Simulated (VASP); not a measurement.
Write the native input for VASP 6.6.1 that does the following.

```
Task                   : single point
Functional             : PBE
Potentials or basis    : VASP PAW PBE potentials, release 64 (Ga_d, H)
Cutoff                 : 500 eV
k mesh                 : 8 × 8 × 8
Occupations            : gaussian, width 0.1 eV
Spin                   : no spin polarisation
Dipole correction      : no
Further INCAR settings : ALGO = Normal; EDIFF = 1e-06; NBANDS = 48
```

The structure of Ga6H lies in POSCAR:

```
Ga6H
1.0
   -3.0631129359      2.9388234870      3.0626603364
    3.0631129359     -2.9388234870      3.0626603364
    3.3467237538      3.2235307209     -3.0626603364
Ga H
6 1
Direct
    0.2710062044      0.6673668512      0.3456506306
    0.3958062029      0.3163354347      0.6772455914
    0.8217162206      0.9253555738      0.1543493694
    0.1390898433      0.7185606115      0.8227544086
    0.5549966596      0.3049966596      0.2500000000
    0.8703573297      0.1203573297      0.7500000000
    0.8636942060      0.6136942060      0.2500000000
```

These files were run (other wordings do the same):

INCAR

```
PREC = Accurate
ENCUT = 500
EDIFF = 1E-6
ISMEAR = 0
SIGMA = 0.1
LREAL = F
LASPH = T
NELM = 120
ALGO = Normal
ISIF = 2
LWAVE = F
LCHARG = F
GGA = PE
NBANDS = 48
GGA_COMPAT = F
```

KPOINTS

```
Automatic mesh
0
Gamma
  8 8 8
```

Potentials or basis: VASP PAW PBE potentials, release 64 (Ga_d, H).

Launch:

```console
$ cat potpaw_PBE.64/Ga_d/POTCAR potpaw_PBE.64/H/POTCAR > POTCAR
$ mpirun -np 1 vasp_std > vasp.out
```

It gave:

* Pressure: 0.1 GPa
* Largest force: 0.010 eV/Å
* Band gap on the k mesh: zero (an odd number of electrons rules out a gap without spin polarisation)

Wall time 11 min on 1 thread of Intel(R) Xeon(R) Platinum 8488C (Sapphire Rapids), on a shared host, peak memory 0.64 GiB.
